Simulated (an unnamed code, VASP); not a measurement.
**PbCl4: VASP beside the unnamed code**

The input INCAR:

```
SYSTEM = PbCl4
ALGO = Normal
EDIFF = 1E-6
ENCUT = 520
GGA = PE
ISIF = 2
ISMEAR = 0
LASPH = .True.
LCHARG = .False.
LREAL = .False.
LWAVE = .False.
NBANDS = 53
NELM = 100
PREC = Accurate
SIGMA = 0.01
```

KPOINTS

```
k-points
0
Gamma
  1 1 1
  0 0 0
```

POSCAR

```
PbCl4
1.0
   12.7000000000      0.0000000000      0.0000000000
    0.0000000000     12.4700000000      0.0000000000
    0.0000000000      0.0000000000     15.4600000000
Pb Cl
2 8
Direct
    0.5000015700      0.4473480400      0.6349683100
    0.5000015700      0.4473480400      0.3648887500
    0.6297503900      0.4367706500      0.4999282000
    0.3702535400      0.4367706500      0.4999282000
    0.5000015700      0.6387337600      0.6567619700
    0.3543307100      0.3608660800      0.7087833100
    0.6456732300      0.3608660800      0.7087833100
    0.5000015700      0.6387337600      0.3430944400
    0.3543307100      0.3608660800      0.2910737400
    0.6456732300      0.3608660800      0.2910737400
```

Input for the unnamed code:

```yaml
crystal:
  lattice:
    - [12.7, 0.0, 0.0]
    - [0.0, 12.47, 0.0]
    - [0.0, 0.0, 15.46]
  atoms:
    - { symbol: Pb, position: [0.50000157, 0.44734804, 0.63496831] }
    - { symbol: Pb, position: [0.50000157, 0.44734804, 0.36488875] }
    - { symbol: Cl, position: [0.62975039, 0.43677065, 0.4999282] }
    - { symbol: Cl, position: [0.37025354, 0.43677065, 0.4999282] }
    - { symbol: Cl, position: [0.50000157, 0.63873376, 0.65676197] }
    - { symbol: Cl, position: [0.35433071, 0.36086608, 0.70878331] }
    - { symbol: Cl, position: [0.64567323, 0.36086608, 0.70878331] }
    - { symbol: Cl, position: [0.50000157, 0.63873376, 0.34309444] }
    - { symbol: Cl, position: [0.35433071, 0.36086608, 0.29107374] }
    - { symbol: Cl, position: [0.64567323, 0.36086608, 0.29107374] }
basis:
  ecutwfc: 420
  ecutrho_ratio: 4
kpoints:
  mp_grid: { grid: [1, 1, 1] }
hamiltonian:
  xc: pbe
scf:
  occupations: { method: gaussian, width: 0.01 }
output:
  forces: true
  eigenvalues: true
  populations: true
```

Alike in both runs: task single point; functional PBE; k mesh 1 × 1 × 1; occupations gaussian, width 0.01 eV; no spin polarisation.

|  | VASP | unnamed code |
| --- | --- | --- |
| version | VASP 6.6.1 | unnamed code |
| potentials or method | VASP PAW PBE potentials, release 64 (Pb_d, Cl) | scalar-relativistic, plane waves, PAW |
| plane-wave cutoff (eV) | 520 | 420 |
| valence electrons in the cell | 84 | 84 |

The unnamed code gave:

```
gap on the k mesh at the Fermi level (eV) : 1.88
rms of the force components (eV/Å)        : 0.085
```

**Question.** Which values does VASP return?

**Answer.** gap on the k mesh at the Fermi level (eV): 1.89; rms of the force components (eV/Å): 0.078.

Atom by atom the forces differ by 0.012 eV/Å (rms over components). With one functional, cell and mesh, what is left measures potentials, basis and numerics. The unnamed code's warnings: structure snapped to symmetry.

Neither program's run includes spin-orbit coupling.

Cost of the runs:

|  | VASP | unnamed code |
| --- | --- | --- |
| wall time | not given | 3.7 s |
| run on | 1 core | 4 threads |
| processor | Intel Xeon Platinum 8488C (Sapphire Rapids) | Arm Neoverse V2 |
| launch command | `mpirun -np 1 vasp_gam > vasp.out` | `dft run input.yaml --threads 4 --pin off --max-ram 8192MiB --backend cpu --events-out ev --progress --plain --runs-dir out` |

Each run was timed once on a host shared with other jobs, which can slow it. A time includes anything else that the run computed. The unnamed code was a development build. These times show the scale of the cost.
